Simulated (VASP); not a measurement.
# Mg12H (a cell with a defect) in VASP: relaxation of the atoms with PBE

Aim: the relaxation of the atoms of Mg12H (a cell with a defect) with PBE.

Program: VASP 6.6.1. These are calculated values, not measurements. Logs are shortened: lines on timing, memory, paths and dates and some standing lists are left out, and cuts for length are marked.

## Step 1: The cell of the first run

The cell holds a defect, 13 atoms: a = 6.420 Å, b = 9.630 Å, c = 5.213 Å, α = 90.00°, β = 90.00°, γ = 120.00°.

## Step 2: Relaxation of the atoms, PBE

File INCAR:

```
PREC = Accurate ; ENCUT = 520
EDIFF = 1E-7 ; ISMEAR = -1
SIGMA = 0.05 ; LREAL = False
LASPH = True ; NELM = 60
ALGO = Normal ; ISIF = 2
LWAVE = False ; LCHARG = False
GGA = PE ; IBRION = 2
NSW = 45 ; EDIFFG = -0.08
```

File KPOINTS:

```
regular mesh
0
Gamma
  2 2 2
```

File POSCAR:

```
Mg12H
1.0
    6.4200000000      0.0000000000      0.0000000000
   -4.8150000000      8.3398250000      0.0000000000
    0.0000000000      0.0000000000      5.2130400000
Mg H
12 1
Direct
    0.0000000000      0.0000000000      0.0000000000
    0.1666667000      0.2222222000      0.5000000000
    0.0000000000      0.3333333000      0.0000000000
    0.1666667000      0.5555556000      0.5000000000
    0.0000000000      0.6666667000      0.0000000000
    0.1666667000      0.8888889000      0.5000000000
    0.5000000000      0.0000000000      0.0000000000
    0.6666667000      0.2222222000      0.5000000000
    0.5000000000      0.3333333000      0.0000000000
    0.6666667000      0.5555556000      0.5000000000
    0.5000000000      0.6666667000      0.0000000000
    0.6666667000      0.8888889000      0.5000000000
    0.3455285000      0.7810636000      0.2532017000
```

Potentials or basis: VASP PAW PBE potentials, release 64 (Mg, H).

On the command line:

```bash
> cat potpaw_PBE.64/Mg/POTCAR potpaw_PBE.64/H/POTCAR > POTCAR
> mpirun -np 1 vasp_std > vasp.out
```

OUTCAR:

```text
PREC = Accurate
   ENCUT = 520
   EDIFF = 1E-7
   ISMEAR = -1
   LREAL = False
   LASPH = True
   NELM = 60
   ISIF = 2
   GGA = PE
   IBRION = 2
   NSW = 45
   EDIFFG = -0.08

 ion  position               nearest neighbor table
   1  0.000  0.000  0.000-  12 3.20  12 3.20   2 3.20   2 3.20   6 3.20   6 3.20   5 3.21   3 3.21
                             9 3.21  11 3.21   7 3.21   7 3.21
   2  0.167  0.222  0.500-   9 3.20   9 3.20   1 3.20   1 3.20   3 3.20   3 3.20   6 3.21  12 3.21
                             8 3.21   8 3.21  10 3.21   4 3.21
   3  0.000  0.333  0.000-   8 3.20   8 3.20   2 3.20   2 3.20   4 3.20   4 3.20   1 3.21   7 3.21
                             9 3.21   9 3.21  11 3.21   5 3.21
   4  0.167  0.556  0.500-  11 3.20  11 3.20   5 3.20   5 3.20   3 3.20   3 3.20   6 3.21  12 3.21
                            10 3.21  10 3.21   8 3.21   2 3.21
   5  0.000  0.667  0.000-  10 3.20  10 3.20   6 3.20   6 3.20   4 3.20   4 3.20   1 3.21   7 3.21
                            11 3.21  11 3.21   9 3.21   3 3.21
   6  0.167  0.889  0.500-   7 3.20   7 3.20   5 3.20   5 3.20   1 3.20   1 3.20   4 3.21   2 3.21
                             8 3.21  10 3.21  12 3.21  12 3.21
   7  0.500  0.000  0.000-  13 2.25   6 3.20   6 3.20   8 3.20   8 3.20  12 3.20  12 3.20  11 3.21
                             9 3.21   3 3.21   5 3.21   1 3.21   1 3.21
   8  0.667  0.222  0.500-   3 3.20   3 3.20   7 3.20   7 3.20   9 3.20   9 3.20  12 3.21   6 3.21
                             2 3.21   2 3.21   4 3.21  10 3.21
   9  0.500  0.333  0.000-   2 3.20   2 3.20   8 3.20   8 3.20  10 3.20  10 3.20   7 3.21   1 3.21
                             3 3.21   3 3.21   5 3.21  11 3.21
  10  0.667  0.556  0.500-   5 3.20   5 3.20  11 3.20  11 3.20   9 3.20   9 3.20  12 3.21   6 3.21
                             4 3.21   4 3.21   2 3.21   8 3.21
  11  0.500  0.667  0.000-  13 2.24   4 3.20   4 3.20  12 3.20  12 3.20  10 3.20  10 3.20   7 3.21
                             1 3.21   5 3.21   5 3.21   3 3.21   9 3.21
  12  0.667  0.889  0.500-  13 2.20   1 3.20   1 3.20  11 3.20  11 3.20   7 3.20   7 3.20  10 3.21
                             8 3.21   2 3.21   4 3.21   6 3.21   6 3.21
  13  0.346  0.781  0.253-  12 2.20  11 2.24   7 2.25

  LATTYP: Found a simple monoclinic cell.
 ALAT       =     6.4200000000
 B/A-ratio  =     0.8120000000
 C/A-ratio  =     1.3228757108
 COS(beta)  =    -0.1889822286

  Lattice vectors:

 A1 = (   6.4200000000,   0.0000000000,   0.0000000000)
 A2 = (   0.0000000000,   0.0000000000,   5.2130400000)
 A3 = (  -1.6050000000,  -8.3398250000,   0.0000000000)

Analysis of symmetry for initial positions (statically):
=====================================================================
 Subroutine PRICEL returns:
 Original cell was already a primitive cell.

 Routine SETGRP: Setting up the symmetry group for a
 simple monoclinic supercell.

 Subroutine GETGRP returns: Found  1 space group operations
 (whereof  1 operations were pure point group operations)
 out of a pool of  4 trial point group operations.

The static configuration has the point symmetry C_1 .

Analysis of symmetry for dynamics (positions and initial velocities):
=====================================================================
 Subroutine PRICEL returns:
 Original cell was already a primitive cell.

 Routine SETGRP: Setting up the symmetry group for a
 simple monoclinic supercell.

 Subroutine GETGRP returns: Found  1 space group operations
 (whereof  1 operations were pure point group operations)
 out of a pool of  4 trial point group operations.

The dynamic configuration has the point symmetry C_1 .

 Subroutine INISYM returns: Found  1 space group operations
 (whereof  1 operations are pure point group operations),
 and found     1 'primitive' translations

----------------------------------------------------------------------------------------

                                     Primitive cell

  volume of cell :     279.1149

  direct lattice vectors                    reciprocal lattice vectors
     6.420000000  0.000000000  0.000000000     0.155763240  0.089929945  0.000000000
    -4.815000000  8.339825000  0.000000000     0.000000000  0.119906593  0.000000000
     0.000000000  0.000000000  5.213040000     0.000000000  0.000000000  0.191826650

  length of vectors
     6.420000000  9.630000313  5.213040000     0.179859895  0.119906593  0.191826650

  position of ions in fractional coordinates (direct lattice)
     0.000000000  0.000000000  0.000000000
     0.166666700  0.222222200  0.500000000
     0.000000000  0.333333300  0.000000000
     0.166666700  0.555555600  0.500000000
     0.000000000  0.666666700  0.000000000
     0.166666700  0.888888900  0.500000000
     0.500000000  0.000000000  0.000000000
     0.666666700  0.222222200  0.500000000
     0.500000000  0.333333300  0.000000000
     0.666666700  0.555555600  0.500000000
     0.500000000  0.666666700  0.000000000
     0.666666700  0.888888900  0.500000000
     0.345528500  0.781063600  0.253201700

  ion indices of the primitive-cell ions
   primitive index   ion index
                 1           1
                 2           2
                 3           3
                 4           4
                 5           5
                 6           6
                 7           7
                 8           8
                 9           9
                10          10
                11          11
                12          12
                13          13

----------------------------------------------------------------------------------------

 KPOINTS: regular mesh

Automatic generation of k-mesh.
 Grid dimensions read from file:
 generate k-points for:    2    2    2

 Generating k-lattice:

  Cartesian coordinates                     Fractional coordinates (reciprocal lattice)
     0.077881620  0.044964972  0.000000000     0.500000000  0.000000000  0.000000000
     0.000000000  0.059953296  0.000000000     0.000000000  0.500000000  0.000000000
     0.000000000  0.000000000  0.095913325     0.000000000  0.000000000  0.500000000

  Length of vectors
     0.089929947  0.059953296  0.095913325

  Shift w.r.t. Gamma in fractional coordinates (k-lattice)
     0.000000000  0.000000000  0.000000000

 Subroutine IBZKPT returns following result:
 ===========================================

 Found      8 irreducible k-points:

 Following reciprocal coordinates:
            Coordinates               Weight
  0.000000  0.000000  0.000000      1.000000
  0.500000  0.000000  0.000000      1.000000
  0.000000  0.500000  0.000000      1.000000
  0.500000  0.500000  0.000000      1.000000
  0.000000  0.000000  0.500000      1.000000
  0.500000  0.000000  0.500000      1.000000
  0.000000  0.500000  0.500000      1.000000
  0.500000  0.500000  0.500000      1.000000
   k-points           NKPTS =      8   k-points in BZ     NKDIM =      8   number of bands    NBANDS=     19
   number of dos      NEDOS =    301   number of ions     NIONS =     13
   total plane-waves  NPLWV = 138240
   dimension x,y,z NGX =    48 NGY =   72 NGZ =   40
   dimension x,y,z NGXF=    96 NGYF=  144 NGZF=   80
   ions per type =              12   1
   NGX,Y,Z   is equivalent  to a cutoff of  12.43, 12.43, 12.76 a.u.
   NGXF,Y,Z  is equivalent  to a cutoff of  24.86, 24.86, 25.51 a.u.
 SYSTEM =  unknown system
   PREC   = accura    normal or accurate (medium, high low for compatibility)
   ISTART =      0    job   : 0-new  1-cont  2-samecut
   ICHARG =      2    charge: 1-file 2-atom 10-const
   ISPIN  =      1    spin polarized calculation?
   LNONCOLLINEAR =      F non collinear calculations
   LSORBIT =      F    spin-orbit coupling
   LASPH  =      T    aspherical Exc in radial PAW
   ENCUT  =  520.0 eV  38.22 Ry    6.18 a.u.  11.94 17.91  9.69*2*pi/ulx,y,z
   NELM   =     60;   NELMIN=  2; NELMDL= -5     # of ELM steps
   EDIFF  = 0.1E-06   stopping-criterion for ELM
   LREAL  =      F    real-space projection
   EDIFFG = -.8E-01   stopping-criterion for IOM
   NSW    =     45    number of steps for IOM
   IBRION =      2    ionic relax: 0-MD 1-quasi-New 2-CG
   NFREE  =      1    steps in history (QN), initial steepest desc. (CG)
   ISIF   =      2    stress and relaxation
   ISYM   =      2    0-nonsym 1-usesym 2-fastsym
   POTIM  = 0.5000    time-step for ionic-motion
   TEBEG  =    0.0;   TEEND  =   0.0 temperature during run
   PSTRESS=    0.0 pullay stress
   NELECT =      25.0000    total number of electrons
   NUPDOWN=      -1.0000    fix difference up-down
   EMIN   =  10.00;   EMAX   =-10.00  energy-range for DOS
   EFERMI =   0.00;   METHOD = LEGACY
   ISMEAR =    -1;   SIGMA  =   0.05  broadening in eV -4-tet -1-fermi 0-gaus
   EFERMI_NEDOS =   21; number of points for ismear=-14 and -15
   IALGO  =     38    algorithm
   IMIX   =      4    mixing-type and parameters
     AMIX     =   0.40;   BMIX     =  1.00
     AMIX_MAG =   1.60;   BMIX_MAG =  1.00
  volume/ion in A,a.u.               =      21.47       144.89
  Fermi-wavevector in a.u.,A,eV,Ry     =   0.732477  1.384180  7.299827  0.536522
  Thomas-Fermi vector in A             =   1.824949
   LORBIT       =      0    0 simple, 1 ext, 2 COOP (PROOUT), +10 PAW based schemes
   GGA     = PE    functional components
   LHFCALC =     F    Hartree Fock is set to
   AEXX    =    0.0000 exact exchange contribution
   IVDW    =     0    specifies the selected vdW correction
   LEPSILON=     F    determine dielectric tensor
   LRPA    =     F    only Hartree local field effects (RPA)
 conjugate gradient relaxation of ions
 non-spin polarized calculation
  energy-cutoff  :      520.00
  volume of cell :      279.11
 maximum number of plane-waves:      7532
 NGX is ok and might be reduce to    48

--------------------------------------- Ionic step        1  -------------------------------------------

 number of electron      25.0000000 magnetization

 Free energy of the ion-electron system (eV)
  ---------------------------------------------------
  ext. energy  EPLUGINS =         0.00000000
  ---------------------------------------------------
  free energy    TOTEN  =       -20.99527022 eV

  energy without entropy =      -20.93987751  energy(sigma->0) =      -20.96757386

------------------------ aborting loop because EDIFF is reached ----------------------------------------

  FORCE on cell =-STRESS in cart. coord.  units (eV):
  Direction    XX          YY          ZZ          XY          YZ          ZX
  --------------------------------------------------------------------------------------
  -------------------------------------------------------------------------------------
  Total       -2.5279642     -0.7399845      2.7728262      1.1257667     -0.0838793     -0.1278421
  in kB      -14.5110382     -4.2476645     15.9165966      6.4621341     -0.4814848     -0.7338403
  external PRESSURE =      -0.9473687 kB  Pullay stress =       0.0000000 kB
[... 126 lines left out ...]
  energy  without entropy=      -20.9665323448  energy(sigma->0) =      -20.99200495

--------------------------------------- Ionic step        4  -------------------------------------------

 number of electron      25.0000000 magnetization

 Free energy of the ion-electron system (eV)
  ---------------------------------------------------
  ext. energy  EPLUGINS =         0.00000000
  ---------------------------------------------------
  free energy    TOTEN  =       -21.01926907 eV

  energy without entropy =      -20.96930449  energy(sigma->0) =      -20.99428678

 E-fermi :   2.4510     XC(G=0):  -8.5049

 val. band max:        2.4401630468   @ k =   0.0000   0.5000   0.0000
 cond. band min:       2.5297613857   @ k =   0.5000   0.0000   0.0000
 fundamental gap:      0.0895983389
 Fermi energy:         2.4509700831

 k-point     1 :       0.0000    0.0000    0.0000
  band No.  band energies     occupation
      1      -4.7958      2.00000
      2      -2.9839      2.00000
      3      -2.1341      2.00000
      4      -1.1957      2.00000
      5      -0.5745      2.00000
      6       0.0141      2.00000
[... 11 lines left out ...]
     18       4.3848      0.00000
     19       4.4534      0.00000
[... 192 lines left out ...]
  FREE ENERGIE OF THE ION-ELECTRON SYSTEM (eV)
  ---------------------------------------------------
  free  energy   TOTEN  =       -21.0192690676 eV

  energy  without entropy=      -20.9693044946  energy(sigma->0) =      -20.99428678

 reached required accuracy - stopping structural energy minimisation
```

It took 2.2 min on 1 thread of Intel Xeon Platinum 8488C (Sapphire Rapids), shared host; peak memory 0.38 GiB.

What came out:

- Free energy: -21.0193 eV
- Energy gained by relaxing: 1.8 meV/atom
- Ionic steps: 4
- Pressure after relaxing: -0.1 GPa
- Largest force after relaxing: 0.059 eV/Å
- Band gap on the k mesh: zero (an odd number of electrons rules out a gap without spin polarisation)

Forces on the atoms (eV/Å):
```
Mg  -0.005  0.028  0.024
Mg   0.019  0.006 -0.001
Mg   0.005  0.001  0.059
Mg   0.005  0.018 -0.029
Mg   0.015 -0.010  0.020
Mg   0.008 -0.015  0.001
Mg   0.002 -0.015  0.028
Mg  -0.007  0.001 -0.058
Mg  -0.019 -0.005  0.001
Mg   0.014 -0.026 -0.023
Mg  -0.003  0.017 -0.002
Mg  -0.010  0.012 -0.018
H   -0.026 -0.012 -0.003
```

Stress tensor (GPa, compression positive):
```
-1.46  0.63 -0.06
 0.63 -0.40 -0.04
-0.06 -0.04  1.66
```

The path:
| step | energy change (eV) | largest force (eV/Å) | pressure (GPa) |
| --- | --- | --- | --- |
| 1 | 0.0000 | 0.1771 | -0.09 |
| 2 | -0.0106 | 0.1298 | -0.09 |
| 3 | -0.0222 | 0.0822 | -0.07 |
| 4 | -0.0240 | 0.0594 | -0.07 |

Final structure:
```yaml
crystal:
  lattice:
    - [6.42000, 0.00000, 0.00000]
    - [-4.81500, 8.33982, 0.00000]
    - [0.00000, 0.00000, 5.21304]
  atoms:
    - { symbol: Mg, position: [0.00119, 0.00219, 0.99508] }
    - { symbol: Mg, position: [0.16897, 0.22251, 0.50523] }
    - { symbol: Mg, position: [0.00128, 0.33338, 0.00134] }
    - { symbol: Mg, position: [0.16762, 0.55711, 0.50217] }
    - { symbol: Mg, position: [0.00187, 0.66623, 0.99551] }
    - { symbol: Mg, position: [0.16828, 0.88838, 0.50575] }
    - { symbol: Mg, position: [0.49934, 0.99854, 0.99746] }
    - { symbol: Mg, position: [0.66536, 0.22229, 0.49897] }
    - { symbol: Mg, position: [0.49760, 0.33301, 0.99451] }
    - { symbol: Mg, position: [0.66632, 0.55348, 0.50502] }
    - { symbol: Mg, position: [0.49869, 0.66723, 0.99416] }
    - { symbol: Mg, position: [0.66504, 0.88941, 0.50494] }
    - { symbol: H, position: [0.34398, 0.78064, 0.25306] }
```

Levels at points of the mesh, in eV from the Fermi level:
```
           k point  band 8  band 9  band 10  band 11  band 12  band 13  band 14  band 15  band 16  band 17
(0.00, 0.00, 0.00)   -1.70   -1.14    -0.59    -0.02     0.21     0.45     0.65     0.72     1.39     1.90
(0.50, 0.00, 0.00)   -0.39   -0.36    -0.35    -0.07    -0.05     0.08     0.10     0.46     0.53     0.96
(0.00, 0.50, 0.00)   -1.94   -1.42    -1.00    -0.68    -0.55    -0.17    -0.01     1.19     1.91     2.25
(0.50, 0.50, 0.00)   -0.63   -0.30    -0.16     0.12     0.81     1.01     1.05     1.11     1.14     1.16
(0.00, 0.00, 0.50)   -1.73   -1.72    -1.70    -1.10    -0.97    -0.51    -0.34     0.91     1.35     1.41
(0.50, 0.00, 0.50)   -3.60   -1.32    -0.63    -0.61    -0.60     0.42     0.96     1.04     1.04     2.37
(0.00, 0.50, 0.50)   -1.70   -1.25    -0.99    -0.96    -0.93    -0.57    -0.35    -0.33    -0.27     1.08
(0.50, 0.50, 0.50)   -2.84   -2.12    -1.85    -1.83    -1.83     1.14     2.36     2.43     2.45     2.88
```

Caveat: the k points lie up to 0.60 Å⁻¹ apart, too coarse for converged energies and pressures of a metal; the relaxation stopped at a loose force limit of 0.08 eV/Å, so its end isn't a converged minimum.

The gap in the log of VASP goes by the Fermi energy; the results here count the filled bands.